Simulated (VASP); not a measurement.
# H in VASP: further runs

The runs below take H through single point, relaxation of the atoms, with PBE+D3(BJ).

All numbers are computed with VASP 6.6.1; they aren't measurements. Logs are shortened: lines on timing, memory, paths and dates and some standing lists are left out, and cuts for length are marked.

**1. The cell of the first run**

The cell holds a disordered packing, 24 atoms: a = 6.868 Å, b = 6.868 Å, c = 6.868 Å, α = 90.00°, β = 90.00°, γ = 90.00°.

**2. Single point, PBE+D3(BJ)**

Contents of INCAR:

```
SYSTEM = H
PREC = Accurate
ENCUT = 400
EDIFF = 1E-6
ISMEAR = -1
SIGMA = 0.05
LREAL = .FALSE.
LASPH = .TRUE.
NELM = 120
ALGO = Normal
ISIF = 2
LWAVE = .FALSE.
LCHARG = .FALSE.
GGA = PE
IVDW = 12
NBANDS = 30
GGA_COMPAT = .FALSE.
```

Contents of KPOINTS:

```
Automatic mesh
0
G
  1 1 1
  0 0 0
```

Contents of POSCAR:

```
H
1.0
    6.8682850000      0.0000000000      0.0000000000
    0.0000000000      6.8682850000      0.0000000000
    0.0000000000      0.0000000000      6.8682850000
H
24
Direct
    0.0335891711      0.0659990085      0.7263239659
    0.0468821547      0.1679458555      0.6783207162
    0.5992762385      1.0695683129      0.2948334264
    0.6416448939      1.0604248368      0.3914514322
    0.0024460255      0.5042743567     -0.0628541186
    0.0478430933      0.4835413790      0.0209804922
    0.1063729883      0.2829527313      0.2663401417
    0.2228358317      0.2546924014      0.2654374418
    0.6200965743      0.4020071968      0.0344481919
    0.5272495244      0.3566392484      0.0041931865
    0.1838887000      0.8045676614      0.8986668433
    0.1144099291      0.7226986067      0.9100670691
    0.6338263482      0.5927680636      0.2470631315
    0.5710887070      0.6209555952      0.1687320779
    0.8190108593      0.8269895614      0.5857648598
    0.8636362644      0.9084509452      0.5289821258
    0.4635509447      0.7218395859      0.6414119391
    0.4458172601      0.7482508370      0.5331316333
    0.1736969273     -0.2418507677      0.2773035772
    0.0970547961     -0.2005740880      0.3217542662
    0.8296539820      0.4396148383      0.4416677526
    0.9295915938      0.4417259913      0.4965431691
    0.5955635213      0.3788573130      0.7201797829
    0.5035900520      0.3847831009      0.6729773153
```

Potentials or basis: VASP PAW PBE potentials, release 64 (H).

Launch:

```sh
cat potpaw_PBE.64/H/POTCAR > POTCAR
mpirun -np 1 vasp_gam > vasp.out
```

OUTCAR:

```text
SYSTEM = H
   PREC = Accurate
   ENCUT = 400
   EDIFF = 1E-6
   ISMEAR = -1
   LREAL = .FALSE.
   LASPH = .TRUE.
   NELM = 120
   ISIF = 2
   GGA = PE
   IVDW = 12
 IVDW          = 12

 ion  position               nearest neighbor table
   1  0.034  0.066  0.726-   2 0.78
   2  0.047  0.168  0.678-   1 0.78
   3  0.599  0.070  0.295-   4 0.73
   4  0.642  0.060  0.391-   3 0.73
   5  0.002  0.504  0.937-   6 0.67
   6  0.048  0.484  0.021-   5 0.67
[... 16 lines left out ...]
  23  0.596  0.379  0.720-  24 0.71
  24  0.504  0.385  0.673-  23 0.71

  LATTYP: Found a simple cubic cell.
 ALAT       =     6.8682850000

  Lattice vectors:

 A1 = (   6.8682850000,   0.0000000000,   0.0000000000)
 A2 = (   0.0000000000,   6.8682850000,   0.0000000000)
 A3 = (   0.0000000000,   0.0000000000,   6.8682850000)

Analysis of symmetry for initial positions (statically):
=====================================================================
 Subroutine PRICEL returns:
 Original cell was already a primitive cell.

 Routine SETGRP: Setting up the symmetry group for a
 simple cubic supercell.

 Subroutine GETGRP returns: Found  1 space group operations
 (whereof  1 operations were pure point group operations)
 out of a pool of 48 trial point group operations.

The static configuration has the point symmetry C_1 .

Analysis of symmetry for dynamics (positions and initial velocities):
=====================================================================
 Subroutine PRICEL returns:
 Original cell was already a primitive cell.

 Routine SETGRP: Setting up the symmetry group for a
 simple cubic supercell.

 Subroutine GETGRP returns: Found  1 space group operations
 (whereof  1 operations were pure point group operations)
 out of a pool of 48 trial point group operations.

The dynamic configuration has the point symmetry C_1 .

 Subroutine INISYM returns: Found  1 space group operations
 (whereof  1 operations are pure point group operations),
 and found     1 'primitive' translations

----------------------------------------------------------------------------------------

                                     Primitive cell

  volume of cell :     323.9999

  direct lattice vectors                    reciprocal lattice vectors
     6.868285000  0.000000000  0.000000000     0.145596754  0.000000000  0.000000000
     0.000000000  6.868285000  0.000000000     0.000000000  0.145596754  0.000000000
     0.000000000  0.000000000  6.868285000     0.000000000  0.000000000  0.145596754

  length of vectors
     6.868285000  6.868285000  6.868285000     0.145596754  0.145596754  0.145596754

  position of ions in fractional coordinates (direct lattice)
     0.033589171  0.065999009  0.726323966
     0.046882155  0.167945856  0.678320716
     0.599276239  0.069568313  0.294833426
     0.641644894  0.060424837  0.391451432
     0.002446025  0.504274357  0.937145881
     0.047843093  0.483541379  0.020980492
[... 16 lines left out ...]
     0.595563521  0.378857313  0.720179783
     0.503590052  0.384783101  0.672977315

  ion indices of the primitive-cell ions
   primitive index   ion index
                 1           1
                 2           2
                 3           3
                 4           4
                 5           5
                 6           6
[... 16 lines left out ...]
                23          23
                24          24

----------------------------------------------------------------------------------------

 KPOINTS: Automatic mesh

Automatic generation of k-mesh.
 Grid dimensions read from file:
 generate k-points for:    1    1    1

 Generating k-lattice:

  Cartesian coordinates                     Fractional coordinates (reciprocal lattice)
     0.145596754  0.000000000  0.000000000     1.000000000  0.000000000  0.000000000
     0.000000000  0.145596754  0.000000000     0.000000000  1.000000000  0.000000000
     0.000000000  0.000000000  0.145596754     0.000000000  0.000000000  1.000000000

  Length of vectors
     0.145596754  0.145596754  0.145596754

  Shift w.r.t. Gamma in fractional coordinates (k-lattice)
     0.000000000  0.000000000  0.000000000

 Subroutine IBZKPT returns following result:
 ===========================================

 Found      1 irreducible k-points:

 Following reciprocal coordinates:
            Coordinates               Weight
  0.000000  0.000000  0.000000      1.000000
   k-points           NKPTS =      1   k-points in BZ     NKDIM =      1   number of bands    NBANDS=     30
   number of dos      NEDOS =    301   number of ions     NIONS =     24
   total plane-waves  NPLWV = 110592
   dimension x,y,z NGX =    48 NGY =   48 NGZ =   48
   dimension x,y,z NGXF=    96 NGYF=   96 NGZF=   96
   ions per type =              24
   NGX,Y,Z   is equivalent  to a cutoff of  11.62, 11.62, 11.62 a.u.
   NGXF,Y,Z  is equivalent  to a cutoff of  23.24, 23.24, 23.24 a.u.
 SYSTEM =  H
   PREC   = accura    normal or accurate (medium, high low for compatibility)
   ISTART =      0    job   : 0-new  1-cont  2-samecut
   ICHARG =      2    charge: 1-file 2-atom 10-const
   ISPIN  =      1    spin polarized calculation?
   LNONCOLLINEAR =      F non collinear calculations
   LSORBIT =      F    spin-orbit coupling
   LASPH  =      T    aspherical Exc in radial PAW
   ENCUT  =  400.0 eV  29.40 Ry    5.42 a.u.  11.20 11.20 11.20*2*pi/ulx,y,z
   NELM   =    120;   NELMIN=  2; NELMDL= -5     # of ELM steps
   EDIFF  = 0.1E-05   stopping-criterion for ELM
   LREAL  =      F    real-space projection
   EDIFFG = 0.1E-04   stopping-criterion for IOM
   NSW    =      0    number of steps for IOM
   IBRION =     -1    ionic relax: 0-MD 1-quasi-New 2-CG
   NFREE  =      0    steps in history (QN), initial steepest desc. (CG)
   ISIF   =      2    stress and relaxation
   ISYM   =      2    0-nonsym 1-usesym 2-fastsym
   POTIM  = 0.5000    time-step for ionic-motion
   TEBEG  =    0.0;   TEEND  =   0.0 temperature during run
   PSTRESS=    0.0 pullay stress
   NELECT =      24.0000    total number of electrons
   NUPDOWN=      -1.0000    fix difference up-down
   EMIN   =  10.00;   EMAX   =-10.00  energy-range for DOS
   EFERMI =   0.00;   METHOD = LEGACY
   ISMEAR =    -1;   SIGMA  =   0.05  broadening in eV -4-tet -1-fermi 0-gaus
   EFERMI_NEDOS =   21; number of points for ismear=-14 and -15
   IALGO  =     38    algorithm
   IMIX   =      4    mixing-type and parameters
     AMIX     =   0.40;   BMIX     =  1.00
     AMIX_MAG =   1.60;   BMIX_MAG =  1.00
  volume/ion in A,a.u.               =      13.50        91.10
  Fermi-wavevector in a.u.,A,eV,Ry     =   0.687538  1.299259  6.431596  0.472709
  Thomas-Fermi vector in A             =   1.768082
   LORBIT       =      0    0 simple, 1 ext, 2 COOP (PROOUT), +10 PAW based schemes
   GGA     = PE    functional components
   LHFCALC =     F    Hartree Fock is set to
   AEXX    =    0.0000 exact exchange contribution
   IVDW    =    12    specifies the selected vdW correction
   LEPSILON=     F    determine dielectric tensor
   LRPA    =     F    only Hartree local field effects (RPA)
 non-spin polarized calculation
  energy-cutoff  :      400.00
  volume of cell :      324.00
 maximum number of plane-waves:      2944
 NGX is ok and might be reduce to    48

 number of electron      23.9999989 magnetization

 Free energy of the ion-electron system (eV)
  ---------------------------------------------------
  ext. energy  EPLUGINS =         0.00000000
  ---------------------------------------------------
  free energy    TOTEN  =       -80.02049833 eV

  energy without entropy =      -80.02049833  energy(sigma->0) =      -80.02049833

 E-fermi :  -6.5347     XC(G=0):  -4.8541

 val. band max:       -7.7731809934   @ k =   0.0000   0.0000   0.0000
 cond. band min:       0.3958953904   @ k =   0.0000   0.0000   0.0000
 fundamental gap:      8.1690763838
 Fermi energy:        -6.5346702379

 k-point     1 :       0.0000    0.0000    0.0000
  band No.  band energies     occupation
      1     -11.0398      2.00000
      2     -10.4579      2.00000
      3     -10.0393      2.00000
      4      -9.4467      2.00000
      5      -9.3589      2.00000
      6      -9.3016      2.00000
[... 16 lines left out ...]
     23       3.0192      0.00000
     24       3.1922      0.00000
 [bands above 24 left out]

------------------------ aborting loop because EDIFF is reached ----------------------------------------

 Edisp (eV)   -0.40587

 E8    (eV) :    -0.0716

  FORCE on cell =-STRESS in cart. coord.  units (eV):
  Direction    XX          YY          ZZ          XY          YZ          ZX
  --------------------------------------------------------------------------------------
  -------------------------------------------------------------------------------------
  Total       0.61000     1.30406     3.28909    -0.39149     0.54984     0.84301
  in kB       3.01646     6.44855    16.26453    -1.93590     2.71895     4.16867
  external pressure =        8.58 kB  Pullay stress =        0.00 kB

 VOLUME and BASIS-vectors are now :
 -----------------------------------------------------------------------------
  energy-cutoff  :      400.00
  volume of cell :      324.00
      direct lattice vectors                 reciprocal lattice vectors
     6.868285000  0.000000000  0.000000000     0.145596754  0.000000000  0.000000000
     0.000000000  6.868285000  0.000000000     0.000000000  0.145596754  0.000000000
     0.000000000  0.000000000  6.868285000     0.000000000  0.000000000  0.145596754

 POSITION                                       TOTAL-FORCE (eV/Angst)
 -----------------------------------------------------------------------------------
      0.23070      0.45330      4.98860         0.166631      0.852622     -0.321059
      0.32200      1.15350      4.65890        -0.045081     -0.696221      0.412056
      4.11600      0.47781      2.02500        -0.369240      0.126005     -0.818015
      4.40700      0.41502      2.68860         0.277964     -0.036104      0.741720
      0.01680      3.46350      6.43659        -1.802945      0.448265     -2.980345
      0.32860      3.32110      0.14410         1.507301     -0.969085      3.053543
[... 16 lines left out ...]
      4.09050      2.60210      4.94640         1.203589     -0.136068      0.458459
      3.45880      2.64280      4.62220        -1.249122      0.037554     -0.836199
 -----------------------------------------------------------------------------------
    total drift:                                0.000039     -0.000494     -0.000120

  FREE ENERGIE OF THE ION-ELECTRON SYSTEM (eV)
  ---------------------------------------------------
  free  energy   TOTEN  =       -80.4263667258 eV

  energy  without entropy=      -80.4263667257  energy(sigma->0) =      -80.42636673
```

It took 40 s on 1 thread of Intel Xeon (Emerald Rapids), shared host; peak memory 0.31 GiB.

What came out:

| Item | Value |
| --- | --- |
| Free energy | -80.4264 eV |
| Pressure | 0.9 GPa |
| Largest force | 3.541 eV/Å |
| Dispersion energy per atom | -0.017 eV |

Forces in eV/Å, atoms in the order of the input:
```
H    0.167  0.853 -0.321
H   -0.045 -0.696  0.412
H   -0.369  0.126 -0.818
H    0.278 -0.036  0.742
H   -1.803  0.448 -2.980
H    1.507 -0.969  3.054
H    1.803 -0.456 -0.005
H   -1.708  0.397  0.011
H    0.124 -0.235  0.010
H   -0.152 -0.351 -0.084
H    0.250  0.403 -0.117
H    0.021  0.136 -0.051
H    0.728 -0.011  1.109
H   -0.686  0.590 -0.662
H   -0.044 -0.130  0.008
H    0.015 -0.077  0.012
H   -0.160  0.217 -0.752
H    0.092 -0.130  0.751
H    2.753 -1.462 -1.578
H   -2.725  1.459  1.607
H    0.838  0.015  0.500
H   -0.837  0.008 -0.471
H    1.204 -0.136  0.458
H   -1.249  0.038 -0.836
```

Caveat: the k points lie up to 0.91 Å⁻¹ apart, too coarse for converged energies, forces and pressures.

(Continued in part 2 of 2.)
